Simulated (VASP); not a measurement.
# IrO4 (Cmmm) in VASP: single point with PBE

Aim: the single point of IrO4 with PBE.

Everything below comes from runs of VASP 6.6.1. Logs are shortened: lines on timing, memory, paths and dates and some standing lists are left out, and cuts for length are marked.

### 1 The cell of the first run

It takes space group Cmmm (No. 65, orthorhombic). Conventional cell: a = 6.904 Å, b = 6.913 Å, c = 3.064 Å, α = 90.00°, β = 90.00°, γ = 90.00°. Within 2.3 Å of Ir (site symmetry mmm) lie 6 O at 1.76 to 1.97 Å. O (site symmetry 2mm) has 1 Ir at 1.76 Å within 2.3 Å. Within 2.7 Å of O (site symmetry m2m) lie 2 Ir at 1.97 Å and 5 O at 2.47 to 2.64 Å.

### 2 Single point, PBE, collinear spin (atoms taken out)

Contents of INCAR:

```
SYSTEM = IrO4
PREC = Accurate ; ENCUT = 700
EDIFF = 1E-6 ; ISMEAR = 0
SIGMA = 0.1 ; LREAL = .FALSE.
LASPH = .TRUE. ; NELM = 200
ALGO = Normal ; ISIF = 2
LWAVE = .FALSE. ; LCHARG = .TRUE.
ISPIN = 2 ; MAGMOM = 1 0 0 0 0
LORBIT = 11 ; LMAXMIX = 4
GGA = PE ; LELF = .TRUE.
LVHAR = .TRUE. ; NBANDS = 32
GGA_COMPAT = .FALSE.
```

Contents of KPOINTS:

```
Automatic mesh
0
G
  4 4 6
  0 0 0
```

Contents of POSCAR:

```
IrO4
1.0
    3.4564715713     -3.4521327200      0.0000000000
    3.4564715713      3.4521327200      0.0000000000
    0.0000000000      0.0000000000      3.0635797379
Ir O
1 4
Direct
    0.0000000000      0.0000000000      0.0000000000
    0.7451682916      0.2548317084      0.0000000000
    0.2548317084      0.7451682916      0.0000000000
    0.8213511562      0.8213511562      0.5000000000
    0.1786488438      0.1786488438      0.5000000000
```

Potentials or basis: VASP PAW PBE potentials, release 64 (Ir_sv_GW, O).

Command:

```sh
> cat potpaw_PBE.64/Ir_sv_GW/POTCAR potpaw_PBE.64/O/POTCAR > POTCAR
> mpirun -np 1 vasp_std > vasp.out
```

OUTCAR:

```text
SYSTEM = IrO4
   PREC = Accurate
   ENCUT = 700
   EDIFF = 1E-6
   ISMEAR = 0
   LREAL = .FALSE.
   LASPH = .TRUE.
   NELM = 200
   ISIF = 2
   ISPIN = 2
   LORBIT = 11
   GGA = PE

 ion  position               nearest neighbor table
   1  0.000  0.000  0.000-   2 1.76   3 1.76   4 1.97   5 1.97   4 1.97   5 1.97
   2  0.745  0.255  0.000-   1 1.76
   3  0.255  0.745  0.000-   1 1.76
   4  0.821  0.821  0.500-   1 1.97   1 1.97
   5  0.179  0.179  0.500-   1 1.97   1 1.97

  LATTYP: Found a base centered orthorhombic cell.
 ALAT       =     6.9042654400
 B/A-ratio  =     1.0012568611
 C/A-ratio  =     0.4437227631

  Lattice vectors:

 A1 = (  -3.4564715713,  -3.4521327200,   0.0000000000)
 A2 = (   3.4564715713,  -3.4521327200,   0.0000000000)
 A3 = (   0.0000000000,   0.0000000000,   3.0635797379)

Analysis of symmetry for initial positions (statically):
=====================================================================
 Subroutine PRICEL returns:
 Original cell was already a primitive cell.

 Routine SETGRP: Setting up the symmetry group for a
 base centered orthorhombic supercell.

 Subroutine GETGRP returns: Found  8 space group operations
 (whereof  8 operations were pure point group operations)
 out of a pool of  8 trial point group operations.

The static configuration has the point symmetry D_2h.

Analysis of symmetry for dynamics (positions and initial velocities):
=====================================================================
 Subroutine PRICEL returns:
 Original cell was already a primitive cell.

 Routine SETGRP: Setting up the symmetry group for a
 base centered orthorhombic supercell.

 Subroutine GETGRP returns: Found  8 space group operations
 (whereof  8 operations were pure point group operations)
 out of a pool of  8 trial point group operations.

The dynamic configuration has the point symmetry D_2h.

Analysis of structural, dynamic, and magnetic symmetry:
=====================================================================
 Subroutine PRICEL returns:
 Original cell was already a primitive cell.

 Routine SETGRP: Setting up the symmetry group for a
 base centered orthorhombic supercell.

 Subroutine GETGRP returns: Found  8 space group operations
 (whereof  8 operations were pure point group operations)
 out of a pool of  8 trial point group operations.

The overall configuration has the point symmetry D_2h.

 Subroutine INISYM returns: Found  8 space group operations
 (whereof  8 operations are pure point group operations),
 and found     1 'primitive' translations

----------------------------------------------------------------------------------------

                                     Primitive cell

  volume of cell :      73.1105

  direct lattice vectors                    reciprocal lattice vectors
     3.456471571 -3.452132720  0.000000000     0.144656188 -0.144838000  0.000000000
     3.456471571  3.452132720  0.000000000     0.144656188  0.144838000  0.000000000
     0.000000000  0.000000000  3.063579738     0.000000000  0.000000000  0.326415529

  length of vectors
     4.885121906  4.885121906  3.063579738     0.204703344  0.204703344  0.326415529

  position of ions in fractional coordinates (direct lattice)
     0.000000000  0.000000000  0.000000000
     0.745168292  0.254831708  0.000000000
     0.254831708  0.745168292  0.000000000
     0.821351156  0.821351156  0.500000000
     0.178648844  0.178648844  0.500000000

  ion indices of the primitive-cell ions
   primitive index   ion index
                 1           1
                 2           2
                 3           3
                 4           4
                 5           5

----------------------------------------------------------------------------------------

 KPOINTS: Automatic mesh

Automatic generation of k-mesh.
 Grid dimensions read from file:
 generate k-points for:    4    4    6

 Generating k-lattice:

  Cartesian coordinates                     Fractional coordinates (reciprocal lattice)
     0.036164047 -0.036209500  0.000000000     0.250000000  0.000000000  0.000000000
     0.036164047  0.036209500  0.000000000     0.000000000  0.250000000  0.000000000
     0.000000000  0.000000000  0.054402588     0.000000000  0.000000000  0.166666667

  Length of vectors
     0.051175836  0.051175836  0.054402588

  Shift w.r.t. Gamma in fractional coordinates (k-lattice)
     0.000000000  0.000000000  0.000000000

 Subroutine IBZKPT returns following result:
 ===========================================

 Found     28 irreducible k-points:

 Following reciprocal coordinates:
            Coordinates               Weight
  0.000000  0.000000  0.000000      1.000000
  0.250000  0.000000  0.000000      4.000000
  0.500000  0.000000  0.000000      2.000000
  0.250000  0.250000  0.000000      2.000000
  0.500000  0.250000  0.000000      4.000000
 -0.250000  0.250000  0.000000      2.000000
[... 16 lines left out ...]
  0.250000  0.000000  0.500000      4.000000
  0.500000  0.000000  0.500000      2.000000
 [... further k-points ...]
   k-points           NKPTS =     28   k-points in BZ     NKDIM =     28   number of bands    NBANDS=     32
   number of dos      NEDOS =    301   number of ions     NIONS =      5
   total plane-waves  NPLWV =  49392
   dimension x,y,z NGX =    42 NGY =   42 NGZ =   28
   dimension x,y,z NGXF=    84 NGYF=   84 NGZF=   56
   ions per type =               1   4
   NGX,Y,Z   is equivalent  to a cutoff of  14.29, 14.29, 15.19 a.u.
   NGXF,Y,Z  is equivalent  to a cutoff of  28.59, 28.59, 30.39 a.u.
 SYSTEM =  IrO4
   PREC   = accura    normal or accurate (medium, high low for compatibility)
   ISTART =      0    job   : 0-new  1-cont  2-samecut
   ICHARG =      2    charge: 1-file 2-atom 10-const
   ISPIN  =      2    spin polarized calculation?
   LNONCOLLINEAR =      F non collinear calculations
   LSORBIT =      F    spin-orbit coupling
   LASPH  =      T    aspherical Exc in radial PAW
   ENCUT  =  700.0 eV  51.45 Ry    7.17 a.u.  10.54 10.54  6.61*2*pi/ulx,y,z
   NELM   =    200;   NELMIN=  2; NELMDL= -5     # of ELM steps
   EDIFF  = 0.1E-05   stopping-criterion for ELM
   LREAL  =      F    real-space projection
   EDIFFG = 0.1E-04   stopping-criterion for IOM
   NSW    =      0    number of steps for IOM
   IBRION =     -1    ionic relax: 0-MD 1-quasi-New 2-CG
   NFREE  =      0    steps in history (QN), initial steepest desc. (CG)
   ISIF   =      2    stress and relaxation
   ISYM   =      2    0-nonsym 1-usesym 2-fastsym
   POTIM  = 0.5000    time-step for ionic-motion
   TEBEG  =    0.0;   TEEND  =   0.0 temperature during run
   PSTRESS=    0.0 pullay stress
   NELECT =      41.0000    total number of electrons
   NUPDOWN=      -1.0000    fix difference up-down
   EMIN   =  10.00;   EMAX   =-10.00  energy-range for DOS
   EFERMI =   0.00;   METHOD = LEGACY
   ISMEAR =     0;   SIGMA  =   0.10  broadening in eV -4-tet -1-fermi 0-gaus
   EFERMI_NEDOS =   21; number of points for ismear=-14 and -15
   IALGO  =     38    algorithm
   IMIX   =      4    mixing-type and parameters
     AMIX     =   0.40;   BMIX     =  1.00
     AMIX_MAG =   1.60;   BMIX_MAG =  1.00
  volume/ion in A,a.u.               =      14.62        98.67
  Fermi-wavevector in a.u.,A,eV,Ry     =   1.350028  2.551184 24.797660  1.822577
  Thomas-Fermi vector in A             =   2.477567
   LORBIT       =     11    0 simple, 1 ext, 2 COOP (PROOUT), +10 PAW based schemes
   GGA     = PE    functional components
   LHFCALC =     F    Hartree Fock is set to
   AEXX    =    0.0000 exact exchange contribution
   IVDW    =     0    specifies the selected vdW correction
   LEPSILON=     F    determine dielectric tensor
   LRPA    =     F    only Hartree local field effects (RPA)
 spin polarized calculation
 Gauss-broadening in eV      SIGMA  =   0.10
  energy-cutoff  :      700.00
  volume of cell :       73.11
 maximum number of plane-waves:      3097
   NGX = 21   NGY = 21   NGZ = 13

 number of electron      41.0000004 magnetization       0.0252403

 number of electron      41.0000004 magnetization      -0.0318374

 Free energy of the ion-electron system (eV)
  ---------------------------------------------------
  ext. energy  EPLUGINS =         0.00000000
  ---------------------------------------------------
  free energy    TOTEN  =       -29.76786530 eV

  energy without entropy =      -29.74572069  energy(sigma->0) =      -29.75679300

 E-fermi :  -0.2799     XC(G=0):  -9.2864

 val. band max:       -0.2903022718   @ k =   0.2500   0.2500   0.0000
 cond. band min:      -0.2737474765   @ k =  -0.2500   0.2500   0.0000
 fundamental gap:      0.0165547954
 Fermi energy:        -0.2799489481

 spin component 1

 k-point     1 :       0.0000    0.0000    0.0000
  band No.  band energies     occupation
      1     -94.9269      1.00000
      2     -51.9769      1.00000
      3     -51.4326      1.00000
      4     -51.3465      1.00000
      5     -18.9306      1.00000
      6     -18.0430      1.00000
[... 829 lines left out ...]
     31      15.6045      0.00000
     32      15.6877      0.00000

 [... further k-points ...]

 spin component 2

 k-point     1 :       0.0000    0.0000    0.0000
  band No.  band energies     occupation
      1     -94.9261      1.00000
      2     -51.9753      1.00000
      3     -51.4317      1.00000
      4     -51.3457      1.00000
      5     -18.9422      1.00000
      6     -18.0538      1.00000
[... 829 lines left out ...]
     31      15.6002      0.00000
     32      15.6863      0.00000

 [... further k-points ...]
[... 5 lines left out ...]
  --------------------------------------------------------------------------------------
  -------------------------------------------------------------------------------------
  Total        0.1030049      0.5000890      0.0511971     -0.0000000      0.0000000      0.0000000
  in kB        2.2572968     10.9591838      1.1219574     -0.0000000      0.0000000      0.0000000
  external PRESSURE =       4.7794794 kB  Pullay stress =       0.0000000 kB

 VOLUME and BASIS-vectors are now :
 -----------------------------------------------------------------------------
  energy-cutoff  :      700.00
  volume of cell :       73.11
      direct lattice vectors                 reciprocal lattice vectors
     3.456471571 -3.452132720  0.000000000     0.144656188 -0.144838000  0.000000000
     3.456471571  3.452132720  0.000000000     0.144656188  0.144838000  0.000000000
     0.000000000  0.000000000  3.063579738     0.000000000  0.000000000  0.326415529

 POSITION                                       TOTAL-FORCE (eV/Angst)
 -----------------------------------------------------------------------------------
      0.00000      0.00000      0.00000         0.000000     -0.000000      0.000000
      3.45647     -1.69271      0.00000         0.000000      0.118028      0.000000
      3.45647      1.69271      0.00000         0.000000     -0.118028      0.000000
      5.67795      0.00000      1.53179        -0.043910     -0.000000      0.000000
      1.23499      0.00000      1.53179         0.043910     -0.000000      0.000000
 -----------------------------------------------------------------------------------
    total drift:                                0.000000     -0.000000      0.000000

  FREE ENERGIE OF THE ION-ELECTRON SYSTEM (eV)
  ---------------------------------------------------
  free  energy   TOTEN  =       -29.7678653025 eV

  energy  without entropy=      -29.7457206916  energy(sigma->0) =      -29.75679300

 total charge

# of ion       s       p       d       f       tot
--------------------------------------------------
    1        4.100   6.215   5.867   0.145  16.328
    2        1.612   3.259   0.000   0.000   4.871
    3        1.612   3.259   0.000   0.000   4.871
    4        1.591   3.321   0.000   0.000   4.912
    5        1.591   3.321   0.000   0.000   4.912
--------------------------------------------------
tot         10.507  19.375   5.867   0.145  35.895

 magnetization (x)

# of ion       s       p       d       f       tot
--------------------------------------------------
    1        0.001   0.000   0.001   0.000   0.002
    2       -0.000  -0.006   0.000   0.000  -0.006
    3       -0.000  -0.006   0.000   0.000  -0.006
    4       -0.000  -0.012   0.000   0.000  -0.012
    5       -0.000  -0.012   0.000   0.000  -0.012
--------------------------------------------------
tot          0.000  -0.036   0.001   0.000  -0.035
```

It took 2.6 min on 1 thread of Intel Xeon Platinum 8488C (Sapphire Rapids), shared host; peak memory 0.34 GiB.

What came out:

```yaml
Free_energy: -29.7679 eV
Pressure: 0.5 GPa
Largest_force: 0.118 eV/Å
Net_moment: -0.03 μB per cell
Valence_electrons_inside_the_program's_atomic_spheres: Ir 16.33; O 4.87, 4.91 (each value once)
```

Forces on the atoms (eV/Å):
```
Ir   0.000  0.000  0.000
O    0.000  0.118  0.000
O    0.000 -0.118  0.000
O   -0.044  0.000  0.000
O    0.044  0.000  0.000
```

Stress tensor (GPa, compression positive):
```
0.23 0.00 0.00
0.00 1.10 0.00
0.00 0.00 0.11
```

Caveat: the cell differs from its parent crystal (atoms taken out); spin-orbit coupling is left out, which moves the levels of the heavy elements.
